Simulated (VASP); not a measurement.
# Ca (Fm-3m) in VASP: a series of runs

The runs below take Ca through single point, relaxation of cell and atoms, with PBE.

Everything below comes from runs of VASP 6.6.1. Logs are shortened: lines on timing, memory, paths and dates and some standing lists are left out, and cuts for length are marked.

### Step 1. The cell of the first run

The structure is cubic, space group Fm-3m (No. 225). The conventional cell has a = 5.524 Å, b = 5.524 Å, c = 5.524 Å, α = 90.00°, β = 90.00°, γ = 90.00°. Ca (site symmetry m-3m) has 12 Ca at 3.91 Å within 5.1 Å.

### Step 2. Single point, PBE

INCAR reads:

```
SYSTEM = Ca
PREC = Accurate
ENCUT = 500
EDIFF = 1E-6
ISMEAR = -1
SIGMA = 0.05
LREAL = .FALSE.
LASPH = .TRUE.
NELM = 120
ALGO = Normal
ISIF = 2
LWAVE = .FALSE.
LCHARG = .FALSE.
GGA = PE
NBANDS = 11
GGA_COMPAT = .FALSE.
```

KPOINTS reads:

```
regular mesh
0
G
  8 8 8
  0 0 0
```

POSCAR reads:

```
Ca
1.0
    3.9058547186      0.0000000000      0.0000000000
    1.9529273593      3.3825694098      0.0000000000
    1.9529273593      1.1275231366      3.1891170233
Ca
1
Direct
    0.0000000000      0.0000000000      0.0000000000
```

Potentials or basis: VASP PAW PBE potentials, release 64 (Ca_sv).

Run with:

```console
$ cat potpaw_PBE.64/Ca_sv/POTCAR > POTCAR
$ mpirun -np 1 vasp_std > vasp.out
```

OUTCAR:

```text
SYSTEM = Ca
   PREC = Accurate
   ENCUT = 500
   EDIFF = 1E-6
   ISMEAR = -1
   LREAL = .FALSE.
   LASPH = .TRUE.
   NELM = 120
   ISIF = 2
   GGA = PE

 ion  position               nearest neighbor table
   1  0.000  0.000  0.000-

  LATTYP: Found a face centered cubic cell.
 ALAT       =     5.5237127157

  Lattice vectors:

 A1 = (   3.9058547186,   0.0000000000,   0.0000000000)
 A2 = (   1.9529273593,   3.3825694098,   0.0000000000)
 A3 = (   1.9529273593,   1.1275231366,   3.1891170233)

Analysis of symmetry for initial positions (statically):
=====================================================================
 Subroutine PRICEL returns:
 Original cell was already a primitive cell.

 Routine SETGRP: Setting up the symmetry group for a
 face centered cubic supercell.

 Subroutine GETGRP returns: Found 48 space group operations
 (whereof 48 operations were pure point group operations)
 out of a pool of 48 trial point group operations.

The static configuration has the point symmetry O_h .

Analysis of symmetry for dynamics (positions and initial velocities):
=====================================================================
 Subroutine PRICEL returns:
 Original cell was already a primitive cell.

 Routine SETGRP: Setting up the symmetry group for a
 face centered cubic supercell.

 Subroutine GETGRP returns: Found 48 space group operations
 (whereof 48 operations were pure point group operations)
 out of a pool of 48 trial point group operations.

The dynamic configuration has the point symmetry O_h .

 Subroutine INISYM returns: Found 48 space group operations
 (whereof 48 operations are pure point group operations),
 and found     1 'primitive' translations

----------------------------------------------------------------------------------------

                                     Primitive cell

  volume of cell :      42.1341

  direct lattice vectors                    reciprocal lattice vectors
     3.905854719  0.000000000  0.000000000     0.256025908 -0.147816627 -0.104522139
     1.952927359  3.382569410  0.000000000     0.000000000  0.295633254 -0.104522139
     1.952927359  1.127523137  3.189117023     0.000000000  0.000000000  0.313566418

  length of vectors
     3.905854719  3.905854719  3.905854719     0.313566418  0.313566418  0.313566418

  position of ions in fractional coordinates (direct lattice)
     0.000000000  0.000000000  0.000000000

  ion indices of the primitive-cell ions
   primitive index   ion index
                 1           1

----------------------------------------------------------------------------------------

 KPOINTS: regular mesh

Automatic generation of k-mesh.
 Grid dimensions read from file:
 generate k-points for:    8    8    8

 Generating k-lattice:

  Cartesian coordinates                     Fractional coordinates (reciprocal lattice)
     0.032003238 -0.018477078 -0.013065267     0.125000000  0.000000000  0.000000000
     0.000000000  0.036954157 -0.013065267     0.000000000  0.125000000  0.000000000
     0.000000000  0.000000000  0.039195802     0.000000000  0.000000000  0.125000000

  Length of vectors
     0.039195802  0.039195802  0.039195802

  Shift w.r.t. Gamma in fractional coordinates (k-lattice)
     0.000000000  0.000000000  0.000000000

 Subroutine IBZKPT returns following result:
 ===========================================

 Found     29 irreducible k-points:

 Following reciprocal coordinates:
            Coordinates               Weight
  0.000000  0.000000  0.000000      1.000000
  0.125000  0.000000  0.000000      8.000000
  0.250000  0.000000  0.000000      8.000000
  0.375000  0.000000  0.000000      8.000000
  0.500000  0.000000  0.000000      4.000000
  0.125000  0.125000  0.000000      6.000000
[... 16 lines left out ...]
  0.500000  0.250000  0.125000     48.000000
 -0.375000  0.250000  0.125000     24.000000
 [... further k-points ...]
   k-points           NKPTS =     29   k-points in BZ     NKDIM =     29   number of bands    NBANDS=     11
   number of dos      NEDOS =    301   number of ions     NIONS =      1
   total plane-waves  NPLWV =  21952
   dimension x,y,z NGX =    28 NGY =   28 NGZ =   28
   dimension x,y,z NGXF=    56 NGYF=   56 NGZF=   56
   ions per type =               1
   NGX,Y,Z   is equivalent  to a cutoff of  11.92, 11.92, 11.92 a.u.
   NGXF,Y,Z  is equivalent  to a cutoff of  23.84, 23.84, 23.84 a.u.
 SYSTEM =  Ca
   PREC   = accura    normal or accurate (medium, high low for compatibility)
   ISTART =      0    job   : 0-new  1-cont  2-samecut
   ICHARG =      2    charge: 1-file 2-atom 10-const
   ISPIN  =      1    spin polarized calculation?
   LNONCOLLINEAR =      F non collinear calculations
   LSORBIT =      F    spin-orbit coupling
   LASPH  =      T    aspherical Exc in radial PAW
   ENCUT  =  500.0 eV  36.75 Ry    6.06 a.u.   7.12  7.12  7.12*2*pi/ulx,y,z
   NELM   =    120;   NELMIN=  2; NELMDL= -5     # of ELM steps
   EDIFF  = 0.1E-05   stopping-criterion for ELM
   LREAL  =      F    real-space projection
   EDIFFG = 0.1E-04   stopping-criterion for IOM
   NSW    =      0    number of steps for IOM
   IBRION =     -1    ionic relax: 0-MD 1-quasi-New 2-CG
   NFREE  =      0    steps in history (QN), initial steepest desc. (CG)
   ISIF   =      2    stress and relaxation
   ISYM   =      2    0-nonsym 1-usesym 2-fastsym
   POTIM  = 0.5000    time-step for ionic-motion
   TEBEG  =    0.0;   TEEND  =   0.0 temperature during run
   PSTRESS=    0.0 pullay stress
   NELECT =      10.0000    total number of electrons
   NUPDOWN=      -1.0000    fix difference up-down
   EMIN   =  10.00;   EMAX   =-10.00  energy-range for DOS
   EFERMI =   0.00;   METHOD = LEGACY
   ISMEAR =    -1;   SIGMA  =   0.05  broadening in eV -4-tet -1-fermi 0-gaus
   EFERMI_NEDOS =   21; number of points for ismear=-14 and -15
   IALGO  =     38    algorithm
   IMIX   =      4    mixing-type and parameters
     AMIX     =   0.40;   BMIX     =  1.00
     AMIX_MAG =   1.60;   BMIX_MAG =  1.00
  volume/ion in A,a.u.               =      42.13       284.33
  Fermi-wavevector in a.u.,A,eV,Ry     =   1.013593  1.915414 13.978237  1.027371
  Thomas-Fermi vector in A             =   2.146771
   LORBIT       =      0    0 simple, 1 ext, 2 COOP (PROOUT), +10 PAW based schemes
   GGA     = PE    functional components
   LHFCALC =     F    Hartree Fock is set to
   AEXX    =    0.0000 exact exchange contribution
   IVDW    =     0    specifies the selected vdW correction
   LEPSILON=     F    determine dielectric tensor
   LRPA    =     F    only Hartree local field effects (RPA)
 non-spin polarized calculation
  energy-cutoff  :      500.00
  volume of cell :       42.13
 maximum number of plane-waves:      1090
   NGX = 15   NGY = 15   NGZ = 15

 number of electron      10.0000000 magnetization

 number of electron       9.9999999 magnetization

 Free energy of the ion-electron system (eV)
  ---------------------------------------------------
  ext. energy  EPLUGINS =         0.00000000
  ---------------------------------------------------
  free energy    TOTEN  =        -1.93498401 eV

  energy without entropy =       -1.92329629  energy(sigma->0) =       -1.92914015

 E-fermi :   1.9248     XC(G=0):  -7.7398

 val. band max:        1.8887008005   @ k =  -0.3750   0.2500   0.1250
 cond. band min:       1.9932883602   @ k =  -0.3750   0.3750  -0.0000
 fundamental gap:      0.1045875597
 Fermi energy:         1.9247604833

 k-point     1 :       0.0000    0.0000    0.0000
  band No.  band energies     occupation
      1     -40.0411      2.00000
      2     -20.9581      2.00000
      3     -20.9581      2.00000
      4     -20.9581      2.00000
      5      -2.0625      2.00000
      6       4.3090      0.00000
      7       4.3090      0.00000
      8       4.3090      0.00000
      9       5.3817      0.00000
     10       5.3817      0.00000
     11      11.0909      0.00000

 k-point     2 :       0.1250    0.0000    0.0000
  band No.  band energies     occupation
      1     -40.0391      2.00000
      2     -20.9787      2.00000
      3     -20.9609      2.00000
      4     -20.9609      2.00000
      5      -1.7967      2.00000
      6       4.0328      0.00000
      7       4.3997      0.00000
      8       4.3997      0.00000
      9       5.3094      0.00000
     10       5.3094      0.00000
     11      11.2205      0.00000

 k-point     3 :       0.2500    0.0000    0.0000
  band No.  band energies     occupation
      1     -40.0342      2.00000
      2     -21.0282      2.00000
      3     -20.9677      2.00000
      4     -20.9677      2.00000
      5      -1.0413      2.00000
      6       3.3871      0.00000
      7       4.4434      0.00000
      8       4.4434      0.00000
      9       5.3921      0.00000
     10       5.3921      0.00000
     11       9.3692      0.00000

 k-point     4 :       0.3750    0.0000    0.0000
  band No.  band energies     occupation
      1     -40.0294      2.00000
      2     -21.0770      2.00000
      3     -20.9745      2.00000
      4     -20.9745      2.00000
      5       0.0607      2.00000
      6       2.5627      0.00001
      7       4.2805      0.00000
      8       4.2805      0.00000
      9       5.8183      0.00000
     10       5.8183      0.00000
     11       7.8003      0.00000
[... 239 lines left out ...]
 k-point    22 :       0.3750    0.2500    0.1250
  band No.  band energies     occupation
      1     -40.0306      2.00000
      2     -21.0403      2.00000
      3     -20.9932      2.00000
      4     -20.9764      2.00000
      5      -0.4079      2.00000
      6       3.1741      0.00000
      7       3.9406      0.00000
      8       4.8654      0.00000
      9       4.9979      0.00000
     10       5.9183      0.00000
     11       9.3931      0.00000

 k-point    23 :       0.5000    0.2500    0.1250
  band No.  band energies     occupation
      1     -40.0267      2.00000
      2     -21.0667      2.00000
      3     -21.0085      2.00000
      4     -20.9845      2.00000
      5       0.6350      2.00000
      6       2.6716      0.00000
      7       3.5284      0.00000
      8       4.7061      0.00000
      9       5.5599      0.00000
     10       6.3003      0.00000
     11       7.7801      0.00000

 k-point    24 :      -0.3750    0.2500    0.1250
  band No.  band energies     occupation
      1     -40.0251      2.00000
      2     -21.0780      2.00000
      3     -21.0134      2.00000
      4     -20.9889      2.00000
      5       1.6447      1.99264
      6       1.8887      1.34574
      7       3.4702      0.00000
      8       4.6095      0.00000
      9       5.9082      0.00000
     10       6.4698      0.00000
     11       6.9271      0.00000

 [... further k-points ...]
[... 5 lines left out ...]
  --------------------------------------------------------------------------------------
  -------------------------------------------------------------------------------------
  Total        0.0023273      0.0023273      0.0023273     -0.0000000      0.0000000      0.0000000
  in kB        0.0884978      0.0884978      0.0884978     -0.0000000      0.0000000      0.0000000
  external PRESSURE =       0.0884978 kB  Pullay stress =       0.0000000 kB

 VOLUME and BASIS-vectors are now :
 -----------------------------------------------------------------------------
  energy-cutoff  :      500.00
  volume of cell :       42.13
      direct lattice vectors                 reciprocal lattice vectors
     3.905854719  0.000000000  0.000000000     0.256025908 -0.147816627 -0.104522139
     1.952927359  3.382569410  0.000000000     0.000000000  0.295633254 -0.104522139
     1.952927359  1.127523137  3.189117023     0.000000000  0.000000000  0.313566418

 POSITION                                       TOTAL-FORCE (eV/Angst)
 -----------------------------------------------------------------------------------
      0.00000      0.00000      0.00000         0.000000     -0.000000      0.000000
 -----------------------------------------------------------------------------------
    total drift:                               -0.000000     -0.000000     -0.000000

  FREE ENERGIE OF THE ION-ELECTRON SYSTEM (eV)
  ---------------------------------------------------
  free  energy   TOTEN  =        -1.9349840056 eV

  energy  without entropy=       -1.9232962889  energy(sigma->0) =       -1.92914015
```

It took 8.8 s on 1 thread of Intel Xeon 8481C, shared host; peak memory 0.16 GiB.

What came out:

```yaml
Free_energy: -1.9350 eV
Pressure: 0.0 GPa
Band_gap_on_the_k_mesh: zero (bands 5 and 6 overlap by 0.36 eV)
```

Levels at points of the mesh, in eV from the Fermi level:
| k point | band 2 | band 3 | band 4 | band 5 | band 6 | band 7 | band 8 | band 9 |
| --- | --- | --- | --- | --- | --- | --- | --- | --- |
| (0.00, 0.00, 0.00) | -22.88 | -22.88 | -22.88 | -3.99 | 2.38 | 2.38 | 2.38 | 3.46 |
| (0.50, 0.00, 0.00) | -23.02 | -22.90 | -22.90 | -0.94 | -0.12 | 2.27 | 2.27 | 4.14 |
| (0.50, 0.50, 0.00) | -23.01 | -22.93 | -22.93 | -0.41 | 0.62 | 1.01 | 4.14 | 4.33 |

### Step 3. Relaxation of cell and atoms, PBE

This run uses another cell than the first one, of 43.63 Å³/atom.

INCAR reads:

```
SYSTEM = Ca
PREC = Accurate
ENCUT = 500
EDIFF = 1E-7
ISMEAR = -1
SIGMA = 0.05
LREAL = .FALSE.
LASPH = .TRUE.
NELM = 120
ALGO = Normal
ISIF = 3
LWAVE = .FALSE.
LCHARG = .FALSE.
GGA = PE
IBRION = 2
NSW = 80
EDIFFG = -0.02
GGA_COMPAT = .FALSE.
NELMIN = 4
```

KPOINTS reads:

```
Automatic mesh
0
G
  8 8 8
  0 0 0
```

POSCAR reads:

```
Ca
1.0
    3.9515960000      0.0000000000      0.0000000000
    1.9757980000      3.4221825215      0.0000000000
    1.9757980000      1.1407275072      3.2264646232
Ca
1
Direct
    0.0000000000      0.0000000000      0.0000000000
```

Potentials or basis: VASP PAW PBE potentials, release 64 (Ca_sv).

Run with:

```console
$ cat potpaw_PBE.64/Ca_sv/POTCAR > POTCAR
$ mpirun -np 1 vasp_std > vasp.out
```

OUTCAR:

```text
SYSTEM = Ca
   PREC = Accurate
   ENCUT = 500
   EDIFF = 1E-7
   ISMEAR = -1
   LREAL = .FALSE.
   LASPH = .TRUE.
   NELM = 120
   ISIF = 3
   GGA = PE
   IBRION = 2
   NSW = 80
   EDIFFG = -0.02
   NELMIN = 4

 ion  position               nearest neighbor table
   1  0.000  0.000  0.000-

  LATTYP: Found a face centered cubic cell.
 ALAT       =     5.5884006562

  Lattice vectors:

 A1 = (   3.9515960000,   0.0000000000,   0.0000000000)
 A2 = (   1.9757980000,   3.4221825215,   0.0000000000)
 A3 = (   1.9757980000,   1.1407275072,   3.2264646232)

Analysis of symmetry for initial positions (statically):
=====================================================================
 Subroutine PRICEL returns:
[... 249 lines left out ...]

  energy without entropy =       -1.92354041  energy(sigma->0) =       -1.92939339

 E-fermi :   1.9179     XC(G=0):  -7.7344

 val. band max:        1.8814169348   @ k =  -0.3750   0.2500   0.1250
 cond. band min:       1.9873534398   @ k =  -0.3750   0.3750   0.0000
 fundamental gap:      0.1059365051
 Fermi energy:         1.9178795394

 k-point     1 :       0.0000    0.0000    0.0000
  band No.  band energies     occupation
      1     -40.0520      2.00000
      2     -20.9693      2.00000
      3     -20.9693      2.00000
      4     -20.9693      2.00000
      5      -2.0661      2.00000
      6       4.2997      0.00000
      7       4.2997      0.00000
      8       4.2997      0.00000
      9       5.3703      0.00000
[... 265 lines left out ...]
 k-point    24 :      -0.3750    0.2500    0.1250
  band No.  band energies     occupation
      1     -40.0362      2.00000
      2     -21.0885      2.00000
      3     -21.0243      2.00000
      4     -21.0000      2.00000
      5       1.6378      1.99264
      6       1.8814      1.34928
      7       3.4624      0.00000
      8       4.5996      0.00000
      9       5.8955      0.00000

 [... further k-points ...]
[... 5 lines left out ...]
  --------------------------------------------------------------------------------------
  -------------------------------------------------------------------------------------
  Total       -0.0020197     -0.0020197     -0.0020197     -0.0000000     -0.0000000     -0.0000000
  in kB       -0.0766691     -0.0766691     -0.0766691     -0.0000000     -0.0000000     -0.0000000
  external PRESSURE =      -0.0766691 kB  Pullay stress =       0.0000000 kB
[... 16 lines left out ...]
  FREE ENERGIE OF THE ION-ELECTRON SYSTEM (eV)
  ---------------------------------------------------
  free  energy   TOTEN  =        -1.9352463600 eV

  energy  without entropy=       -1.9235404114  energy(sigma->0) =       -1.92939339

 reached required accuracy - stopping structural energy minimisation
```

Run time: 22 s. Hardware: 1 thread of Intel Xeon 8481C, shared host; peak memory 0.17 GiB.

Results:

```yaml
Free_energy: -1.9352 eV
Relaxed_volume: 42.21 Å³/atom
Relaxed_cell: a = 3.908 Å, b = 3.908 Å, c = 3.908 Å, α = 60.00°, β = 60.00°, γ = 60.00°
Space_group_after_relaxing_to_0.1_Å: Fm-3m (No. 225)
Energy_gained_by_relaxing: 2.5 meV/atom
Ionic_steps: 3
Pressure_after_relaxing: 0.0 GPa
Band_gap_on_the_k_mesh: zero (bands 5 and 6 overlap by 0.36 eV)
```

The path:
| step | energy change (eV) | largest force (eV/Å) | pressure (GPa) | volume (Å³) |
| --- | --- | --- | --- | --- |
| 1 | 0.0000 | 0.0000 | -0.55 | 43.63 |
| 2 | -0.0022 | 0.0000 | -0.20 | 42.69 |
| 3 | -0.0025 | 0.0000 | -0.01 | 42.21 |

Final structure:
```xyz
1
Lattice="3.9081 0.0000 0.0000 1.9541 3.3845 0.0000 1.9541 1.1282 3.1910" Properties=species:S:1:pos:R:3 pbc="T T T"
Ca    0.0000    0.0000    0.0000
```

Levels at points of the mesh, in eV from the Fermi level:
```csv
k point,band 1,band 2,band 3,band 4,band 5,band 6,band 7,band 8,band 9
"(0.00, 0.00, 0.00)",-41.97,-22.89,-22.89,-22.89,-3.98,2.38,2.38,2.38,3.45
"(0.50, 0.00, 0.00)",-41.96,-23.03,-22.91,-22.91,-0.94,-0.12,2.27,2.27,4.14
"(0.50, 0.50, 0.00)",-41.95,-23.02,-22.94,-22.94,-0.41,0.62,1.01,4.13,4.32
```

The gap in the log of VASP goes by the Fermi energy; the results here count the filled bands.